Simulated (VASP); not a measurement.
# Zn2HgP2 (P-3m1) in VASP: single point with PBE

Aim: the single point of Zn2HgP2 with PBE.

Everything below comes from runs of VASP 6.6.1. Logs are shortened: lines on timing, memory, paths and dates and some standing lists are left out, and cuts for length are marked.

## 1. The cell of the first run

Symmetry: P-3m1, No. 164, trigonal system. Conventional cell: a = 3.982 Å, b = 3.982 Å, c = 6.970 Å, α = 90.00°, β = 90.00°, γ = 120.00°. Within 3.2 Å of Zn (site symmetry 3m) lie 4 P at 2.44 to 2.56 Å and 3 Zn at 2.89 Å. Hg (site symmetry -3m) has 6 P at 2.92 Å and 6 Zn at 3.48 Å within 3.8 Å. Within 3.2 Å of P (site symmetry 3m) lie 4 Zn at 2.44 to 2.56 Å and 3 Hg at 2.92 Å.

## 2. Single point, PBE

The input, POSCAR:

```
Zn2HgP2
1.0
    3.9815295988      0.0000000000      0.0000000000
   -1.9907647994      3.4481057785      0.0000000000
    0.0000000000      0.0000000000      6.9702784034
Zn Hg P
2 1 2
Direct
    0.3333333333      0.6666666667      0.6253197536
    0.6666666667      0.3333333333      0.3746802464
    0.0000000000      0.0000000000      0.0000000000
    0.3333333333      0.6666666667      0.2582938924
    0.6666666667      0.3333333333      0.7417061076
```

The input, INCAR.step1:

```
ALGO = Normal
EDIFF = 1E-6
ENCUT = 520
GGA = PE
ISIF = 2
ISMEAR = 0
LASPH = True
LCHARG = True
LREAL = False
LWAVE = False
NBANDS = 31
NELM = 60
PREC = Accurate
SIGMA = 0.1
```

The input, KPOINTS.step1:

```
k-points
0
Gamma
  12 12 6
```

The input, INCAR.step2:

```
ALGO = Normal
EDIFF = 1E-6
ENCUT = 520
GGA = PE
ICHARG = 11
ISIF = 2
ISMEAR = -5
LASPH = True
LCHARG = False
LORBIT = 11
LREAL = False
LWAVE = False
NEDOS = 2001
NELM = 60
PREC = Accurate
SIGMA = 0.1
```

The input, KPOINTS.step2:

```
k-points
0
Gamma
  18 18 9
```

Potentials or basis: VASP PAW PBE potentials, release 64 (Zn, Hg, P).

The run is started by

```
> cat potpaw_PBE.64/Zn/POTCAR potpaw_PBE.64/Hg/POTCAR potpaw_PBE.64/P/POTCAR > POTCAR
> cp INCAR.step1 INCAR
> cp KPOINTS.step1 KPOINTS
> mpirun -np 1 vasp_std > vasp.out
> cp INCAR.step2 INCAR
> cp KPOINTS.step2 KPOINTS
> mpirun -np 1 vasp_std > vasp.out
```

OUTCAR:

```text
EDIFF = 1E-6
   ENCUT = 520
   GGA = PE
   ICHARG = 11
   ISIF = 2
   ISMEAR = -5
   LASPH = True
   LORBIT = 11
   LREAL = False
   NELM = 60
   PREC = Accurate

 ion  position               nearest neighbor table
   1  0.333  0.667  0.625-   5 2.44   5 2.44   5 2.44   4 2.56   2 2.89   2 2.89   2 2.89
   2  0.667  0.333  0.375-   4 2.44   4 2.44   4 2.44   5 2.56   1 2.89   1 2.89   1 2.89
   3  0.000  0.000  0.000-   4 2.92   5 2.92   5 2.92   4 2.92   5 2.92   4 2.92
   4  0.333  0.667  0.258-   2 2.44   2 2.44   2 2.44   1 2.56   3 2.92   3 2.92   3 2.92
   5  0.667  0.333  0.742-   1 2.44   1 2.44   1 2.44   2 2.56   3 2.92   3 2.92   3 2.92

  LATTYP: Found a hexagonal cell.
 ALAT       =     3.9815295988
 C/A-ratio  =     1.7506534186

  Lattice vectors:

 A1 = (   3.9815295988,   0.0000000000,   0.0000000000)
 A2 = (  -1.9907647994,   3.4481057785,   0.0000000000)
 A3 = (   0.0000000000,   0.0000000000,   6.9702784034)

Analysis of symmetry for initial positions (statically):
=====================================================================
 Subroutine PRICEL returns:
 Original cell was already a primitive cell.

 Routine SETGRP: Setting up the symmetry group for a
 hexagonal supercell.

 Subroutine GETGRP returns: Found 12 space group operations
 (whereof 12 operations were pure point group operations)
 out of a pool of 24 trial point group operations.

The static configuration has the point symmetry D_3d.

Analysis of symmetry for dynamics (positions and initial velocities):
=====================================================================
 Subroutine PRICEL returns:
 Original cell was already a primitive cell.

 Routine SETGRP: Setting up the symmetry group for a
 hexagonal supercell.

 Subroutine GETGRP returns: Found 12 space group operations
 (whereof 12 operations were pure point group operations)
 out of a pool of 24 trial point group operations.

The dynamic configuration has the point symmetry D_3d.

 Subroutine INISYM returns: Found 12 space group operations
 (whereof 12 operations are pure point group operations),
 and found     1 'primitive' translations

----------------------------------------------------------------------------------------

                                     Primitive cell

  volume of cell :      95.6931

  direct lattice vectors                    reciprocal lattice vectors
     3.981529599  0.000000000  0.000000000     0.251159755  0.145007152  0.000000000
    -1.990764799  3.448105778  0.000000000     0.000000000  0.290014305  0.000000000
     0.000000000  0.000000000  6.970278403     0.000000000  0.000000000  0.143466292

  length of vectors
     3.981529599  3.981529599  6.970278403     0.290014305  0.290014305  0.143466292

  position of ions in fractional coordinates (direct lattice)
     0.333333333  0.666666667  0.625319754
     0.666666667  0.333333333  0.374680246
     0.000000000  0.000000000  0.000000000
     0.333333333  0.666666667  0.258293892
     0.666666667  0.333333333  0.741706108

  ion indices of the primitive-cell ions
   primitive index   ion index
                 1           1
                 2           2
                 3           3
                 4           4
                 5           5

----------------------------------------------------------------------------------------

 KPOINTS: k-points

Automatic generation of k-mesh.
 Grid dimensions read from file:
 generate k-points for:   18   18    9

 Generating k-lattice:

  Cartesian coordinates                     Fractional coordinates (reciprocal lattice)
     0.013953320  0.008055953  0.000000000     0.055555556  0.000000000  0.000000000
     0.000000000  0.016111906  0.000000000     0.000000000  0.055555556  0.000000000
     0.000000000  0.000000000  0.015940699     0.000000000  0.000000000  0.111111111

  Length of vectors
     0.016111906  0.016111906  0.015940699

  Shift w.r.t. Gamma in fractional coordinates (k-lattice)
     0.000000000  0.000000000  0.000000000

 TETIRR: Found   4263 inequivalent tetrahedra from    17496

 Subroutine IBZKPT returns following result:
 ===========================================

 Found    293 irreducible k-points:

 Following reciprocal coordinates:
            Coordinates               Weight
  0.000000  0.000000  0.000000      1.000000
  0.055556  0.000000  0.000000      6.000000
  0.111111  0.000000  0.000000      6.000000
  0.166667  0.000000  0.000000      6.000000
  0.222222  0.000000  0.000000      6.000000
  0.277778  0.000000  0.000000      6.000000
[... 16 lines left out ...]
  0.333333  0.111111  0.000000     12.000000
  0.388889  0.111111  0.000000     12.000000
 [... further k-points ...]
   k-points           NKPTS =    293   k-points in BZ     NKDIM =    293   number of bands    NBANDS=     27
   number of dos      NEDOS =   2001   number of ions     NIONS =      5
   total plane-waves  NPLWV =  48600
   dimension x,y,z NGX =    30 NGY =   30 NGZ =   54
   dimension x,y,z NGXF=    60 NGYF=   60 NGZF=  108
   ions per type =               2   1   2
   NGX,Y,Z   is equivalent  to a cutoff of  12.53, 12.53, 12.88 a.u.
   NGXF,Y,Z  is equivalent  to a cutoff of  25.05, 25.05, 25.76 a.u.
 SYSTEM =  unknown system
   PREC   = accura    normal or accurate (medium, high low for compatibility)
   ISTART =      0    job   : 0-new  1-cont  2-samecut
   ICHARG =     11    charge: 1-file 2-atom 10-const
   ISPIN  =      1    spin polarized calculation?
   LNONCOLLINEAR =      F non collinear calculations
   LSORBIT =      F    spin-orbit coupling
   LASPH  =      T    aspherical Exc in radial PAW
   ENCUT  =  520.0 eV  38.22 Ry    6.18 a.u.   7.40  7.40 12.96*2*pi/ulx,y,z
   NELM   =     60;   NELMIN=  2; NELMDL=  0     # of ELM steps
   EDIFF  = 0.1E-05   stopping-criterion for ELM
   LREAL  =      F    real-space projection
   EDIFFG = 0.1E-04   stopping-criterion for IOM
   NSW    =      0    number of steps for IOM
   IBRION =     -1    ionic relax: 0-MD 1-quasi-New 2-CG
   NFREE  =      0    steps in history (QN), initial steepest desc. (CG)
   ISIF   =      2    stress and relaxation
   ISYM   =      2    0-nonsym 1-usesym 2-fastsym
   POTIM  = 0.5000    time-step for ionic-motion
   TEBEG  =    0.0;   TEEND  =   0.0 temperature during run
   PSTRESS=    0.0 pullay stress
   NELECT =      46.0000    total number of electrons
   NUPDOWN=      -1.0000    fix difference up-down
   EMIN   =  10.00;   EMAX   =-10.00  energy-range for DOS
   EFERMI =   0.00;   METHOD = LEGACY
   ISMEAR =    -5;   SIGMA  =   0.10  broadening in eV -4-tet -1-fermi 0-gaus
   EFERMI_NEDOS =   21; number of points for ismear=-14 and -15
   IALGO  =     38    algorithm
   IMIX   =      4    mixing-type and parameters
     AMIX     =   0.40;   BMIX     =  1.00
     AMIX_MAG =   1.60;   BMIX_MAG =  1.00
  volume/ion in A,a.u.               =      19.14       129.15
  Fermi-wavevector in a.u.,A,eV,Ry     =   1.282431  2.423443 22.376528  1.644628
  Thomas-Fermi vector in A             =   2.414743
   LORBIT       =     11    0 simple, 1 ext, 2 COOP (PROOUT), +10 PAW based schemes
   GGA     = PE    functional components
   LHFCALC =     F    Hartree Fock is set to
   AEXX    =    0.0000 exact exchange contribution
   IVDW    =     0    specifies the selected vdW correction
   LEPSILON=     F    determine dielectric tensor
   LRPA    =     F    only Hartree local field effects (RPA)
 non-spin polarized calculation
 Fermi weights with tetrahedron method with Bloechl corrections
  energy-cutoff  :      520.00
  volume of cell :       95.69
 maximum number of plane-waves:      2600
 NGX is ok and might be reduce to    30

 number of electron      45.9999991 magnetization

 Free energy of the ion-electron system (eV)
  ---------------------------------------------------
  ext. energy  EPLUGINS =         0.00000000
  ---------------------------------------------------
  free energy    TOTEN  =       -12.97011468 eV

  energy without entropy =      -12.97011468  energy(sigma->0) =      -12.97011468

 E-fermi :   3.5314     XC(G=0): -10.4385

 val. band max:        3.5655681226   @ k =   0.1667   0.0000   0.4444
 cond. band min:       3.4809366328   @ k =  -0.1111   0.4444   0.3333
 fundamental gap:     -0.0846314898
 Fermi energy:         3.5313524075

 k-point     1 :       0.0000    0.0000    0.0000
  band No.  band energies     occupation
      1      -8.3854      2.00000
      2      -7.0663      2.00000
      3      -3.7211      2.00000
      4      -3.7211      2.00000
      5      -3.6919      2.00000
      6      -3.6919      2.00000
[... 19 lines left out ...]
     26       7.9625      0.00000
     27       8.0135      0.00000

 k-point     2 :       0.0556    0.0000    0.0000
  band No.  band energies     occupation
      1      -8.3564      2.00000
      2      -7.0538      2.00000
      3      -3.7323      2.00000
      4      -3.7243      2.00000
      5      -3.6830      2.00000
      6      -3.6798      2.00000
[... 19 lines left out ...]
     26       7.6962      0.00000
     27       8.1481      0.00000

 k-point     3 :       0.1111    0.0000    0.0000
  band No.  band energies     occupation
      1      -8.2703      2.00000
      2      -7.0180      2.00000
      3      -3.7518      2.00000
      4      -3.7247      2.00000
      5      -3.6677      2.00000
      6      -3.6538      2.00000
[... 594 lines left out ...]
      1      -7.1916      2.00000
      2      -6.7293      2.00000
      3      -3.7518      2.00000
      4      -3.7151      2.00000
      5      -3.6035      2.00000
      6      -3.5855      2.00000
[... 19 lines left out ...]
     26       6.7893      0.00000
     27       7.7537      0.00000

 k-point    24 :       0.3889    0.1111    0.0000
  band No.  band energies     occupation
      1      -7.0023      2.00000
      2      -6.7396      2.00000
      3      -3.7297      2.00000
      4      -3.7133      2.00000
      5      -3.6236      2.00000
      6      -3.5593      2.00000
[... 19 lines left out ...]
     26       6.7421      0.00000
     27       8.0753      0.00000

 [... further k-points ...]

------------------------ aborting loop because EDIFF is reached ----------------------------------------

  FORCE on cell =-STRESS in cart. coord.  units (eV):
  Direction    XX          YY          ZZ          XY          YZ          ZX
  --------------------------------------------------------------------------------------
  -------------------------------------------------------------------------------------
  Total        0.1563027      0.1563027      0.1112841      0.0000000     -0.0000000      0.0000000
  in kB        2.6169566      2.6169566      1.8632152      0.0000000     -0.0000000      0.0000000
  external PRESSURE =       2.3657095 kB  Pullay stress =       0.0000000 kB

 VOLUME and BASIS-vectors are now :
 -----------------------------------------------------------------------------
  energy-cutoff  :      520.00
  volume of cell :       95.69
      direct lattice vectors                 reciprocal lattice vectors
     3.981529599  0.000000000  0.000000000     0.251159755  0.145007152  0.000000000
    -1.990764799  3.448105778  0.000000000     0.000000000  0.290014305  0.000000000
     0.000000000  0.000000000  6.970278403     0.000000000  0.000000000  0.143466292

 POSITION                                       TOTAL-FORCE (eV/Angst)
 -----------------------------------------------------------------------------------
     -0.00000      2.29874      4.35865         0.000000     -0.000000     -0.006561
      1.99076      1.14937      2.61163        -0.000000      0.000000      0.006561
      0.00000      0.00000      0.00000        -0.000000      0.000000      0.000000
     -0.00000      2.29874      1.80038        -0.000000     -0.000000      0.004011
      1.99076      1.14937      5.16990         0.000000      0.000000     -0.004011
 -----------------------------------------------------------------------------------
    total drift:                               -0.000000      0.000000     -0.000000

  FREE ENERGIE OF THE ION-ELECTRON SYSTEM (eV)
  ---------------------------------------------------
  free  energy   TOTEN  =       -12.9701146832 eV

  energy  without entropy=      -12.9701146832  energy(sigma->0) =      -12.97011468

 total charge

# of ion       s       p       d       tot
------------------------------------------
    1        0.573   0.451   9.758  10.783
    2        0.573   0.451   9.758  10.783
    3        0.756   0.256   9.375  10.386
    4        1.058   1.403   0.000   2.461
    5        1.058   1.403   0.000   2.461
--------------------------------------------------
tot          4.019   3.965  28.891  36.874
```

Wall time 4.7 min (1 thread of Intel Xeon 6975P-C (Granite Rapids), shared host); peak memory 0.77 GiB.

What came out:

```yaml
Valence_electrons_inside_the_program's_atomic_spheres: Zn 10.78; Hg 10.39; P 2.46
```

Levels at points of the mesh, in eV from the Fermi level:
| k point | band 20 | band 21 | band 22 | band 23 | band 24 | band 25 | band 26 | band 27 |
| --- | --- | --- | --- | --- | --- | --- | --- | --- |
| (0.00, 0.00, 0.00) | -0.31 | -0.30 | 0.03 | 0.15 | 0.15 | 1.55 | 4.43 | 4.48 |
| (0.50, 0.00, 0.00) | -3.52 | -2.77 | -2.33 | -0.26 | 0.81 | 2.39 | 2.95 | 4.29 |

Caveat: spin-orbit coupling is left out, which moves the levels of the heavy elements.
